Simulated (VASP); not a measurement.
Runs of VASP 6.6.1 on I. Symmetry: Cmce, No. 64, orthorhombic system. The conventional cell has a = 7.740 Å, b = 4.625 Å, c = 9.889 Å, α = 90.00°, β = 90.00°, γ = 90.00°. I (site symmetry m) has 3 I at 2.77 to 3.46 Å within 3.7 Å. 

```tsv
level	k mesh	smearing	grid for exact exchange (PRECFOCK)	share of exact exchange	gap on the mesh (eV)	pressure (GPa)	largest force (eV/Å)
r2SCANh	4 × 4 × 2	fermi-dirac 0.1 eV	Normal	0.1	1.80	(a)	0.23
r2SCAN	8 × 8 × 4	gaussian 0.6 eV	-	-	1.21	0.0	0.05
r2SCAN	8 × 8 × 4	gaussian 0.2 eV	-	-	1.21	-0.1	-
r2SCAN	8 × 8 × 4	gaussian 0.3 eV	-	-	1.21	-0.1	-
```

Alike in all rows: task single point; potentials or basis VASP PAW PBE potentials, release 64 (I); no spin polarisation; cell as given; cutoff (eV) 520.

Q: Fill in the values left out.

A: (a) -0.4.

Caveats: the PAW data sets were made with another functional, which shifts forces and pressure a little; spin-orbit coupling is left out, which moves the levels of the heavy elements; so wide a smearing shifts energies and pressures (at least some runs).

A k mesh can miss the band edges, and the runs leave out spin-orbit coupling on I.

Wall times with 4 atoms in the input: r2SCAN single point (3 runs), 5.6 to 6.9 min each on one MPI rank of Intel Xeon 6975P-C (Granite Rapids); r2SCANh single point, 63 min on one MPI rank of Intel Xeon 8481C. Launch command: `mpirun -np 1 vasp_std > vasp.out`. The times give a sense of scale, and aren't a controlled comparison. The hosts were shared with other jobs.
